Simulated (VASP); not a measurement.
The system is BaO.

```xyz
2
Lattice="0.0000 2.6821 2.6821 2.6821 0.0000 2.6821 2.6821 2.6821 0.0000" Properties=species:S:1:pos:R:3 pbc="T T T"
Ba    0.0000    0.0000    0.0000
O     2.6821    2.6821    2.6821
```

This cell differs from its parent crystal: strain -3.2%.

Base run:

* Program: VASP 6.6.1
* Functional: r2SCAN
* Potentials or basis: VASP PAW PBE potentials, release 64 (Ba_sv, O)
* Cutoff: 660 eV
* k mesh: 8 × 8 × 8
* Occupations: gaussian, width 0.01 eV
* Spin: no spin polarisation

Its results: band gap on the k mesh 1.92 eV; pressure 11.8 GPa.

Task: The run is repeated on the same cell with these changes: functional from r2SCAN to HSE06; cutoff from 660 eV to 520 eV; k mesh from 8 × 8 × 8 to 6 × 6 × 6. What comes out?

Result: Band gap on the k mesh 2.85 eV; pressure 10.9 GPa.

Several settings changed at once.

Caveats: the cell stands under pressure; the PAW data sets were made with another functional, which shifts forces and pressure a little; spin-orbit coupling is left out, which moves the levels of the heavy elements.

A k mesh can miss the band edges.

Wall times with 2 atoms in the input: r2SCAN single point, 95 s; HSE06 single point, 72 min. They ran on one MPI rank of Intel Xeon 8259CL. Launch command: `mpirun -np 1 vasp_std > vasp.out`. This isn't a like-for-like benchmark. The hosts were shared with other jobs, which can slow a run.
